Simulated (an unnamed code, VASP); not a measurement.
# Na: VASP beside the unnamed code

```
Na
1.0
    -1.68831    1.83256    2.66499
     1.73135   -1.55976    2.50048
     1.91490    1.78635   -2.46967
Na
1
Cartesian
  0.0000 0.0000 0.0000
```

Alike in both runs: task single point; functional PBEsol; k mesh 12 × 12 × 14; occupations gaussian, width 0.1 eV; no spin polarisation.

```csv
,VASP,unnamed code
version,VASP 6.6.1,unnamed code
potentials or method,"VASP PAW PBE potentials, release 64 (Na_pv)","scalar-relativistic, plane waves, PAW"
plane-wave cutoff (eV),520,420
valence electrons in the cell,7,9
```

|  | VASP | unnamed code | unnamed code less VASP |
| --- | --- | --- | --- |
| gap on the k mesh at the Fermi level (eV) | none | none | - |
| pressure (GPa) | 0.8 | 0.7 | -0.12 |
| traceless stress, the component that is largest in VASP (GPa) | -0.70 | -0.70 | +0.002 |

VASP's potentials were made for PBE, not for PBEsol. A gap of «none» marks a metal or a gap that the smearing closes. The functional is the same, so the differences come from potentials, cutoffs and numerics. VASP's potentials hold 7 valence electrons a cell and the unnamed code's 9, so a difference there can come from the potentials and not from the codes.
